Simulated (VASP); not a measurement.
Write the native input for VASP 6.6.1 that does the following.

```
Task                   : single point
Functional             : PBEsol
Potentials or basis    : VASP PAW PBE potentials, release 64 (Rb_sv, Sc_sv, Cl)
Cutoff                 : 500 eV
k mesh                 : 5 × 5 × 5
Occupations            : fermi-dirac, width 0.1022 eV
Spin                   : non-collinear spin, zero start, spin-orbit coupling
Starting moments       : [[0.0, 0.0, 0.0], [0.0, 0.0, 0.0], [0.0, 0.0, 0.0], [0.0, 0.0, 0.0]] μB
Dipole correction      : no
Further INCAR settings : ALGO = Normal; EDIFF = 1e-06; NBANDS = 48
```

The structure of RbScCl2 lies in POSCAR:

```
RbScCl2
1.0
    1.9559750000      3.3878470000      0.0000000000
   -1.9559750000      3.3878470000      0.0000000000
    0.0000000000     -2.2585610000      7.7137900000
Rb Sc Cl
1 1 2
Direct
    0.0000000000      0.0000000000      0.0000000000
    0.5000000000      0.5000000000      0.5000000000
    0.2281100000      0.2281100000      0.6843300000
    0.7718900000      0.7718900000      0.3156700000
```

These files were run (other wordings do the same):

INCAR

```
ALGO = Normal ; EDIFF = 1E-6
ENCUT = 500 ; GGA = PS
GGA_COMPAT = False ; ISIF = 2
ISMEAR = -1 ; LASPH = True
LCHARG = True ; LMAXMIX = 4
LORBIT = 11 ; LORBMOM = True
LREAL = False ; LSORBIT = True
LVHAR = True ; LWAVE = False
MAGMOM = 0 0 0 0 0 0 0 0 0 0 0 0 ; NBANDS = 48
NELM = 200 ; PREC = Accurate
SIGMA = 0.1022
```

KPOINTS

```
k-points
0
Gamma
  5 5 5
```

Potentials or basis: VASP PAW PBE potentials, release 64 (Rb_sv, Sc_sv, Cl).

Run with:

```bash
$ cat potpaw_PBE.64/Rb_sv/POTCAR potpaw_PBE.64/Sc_sv/POTCAR potpaw_PBE.64/Cl/POTCAR > POTCAR
$ mpirun -np 1 vasp_ncl > vasp.out
```

Results of the run:

The pressure is -1.5 GPa. The largest force is 0.017 eV/Å and the net moment is 0.00 μB per cell. The valence electrons inside the program's atomic spheres are Rb 7.32; Sc 9.42; Cl 5.09.

Caveat: the k points lie up to 0.37 Å⁻¹ apart; the PAW data sets were made with another functional, which shifts forces and pressure a little.

Wall time 6.4 min on 1 thread of Intel Xeon 8481C (shared host), peak memory 0.5 GiB.
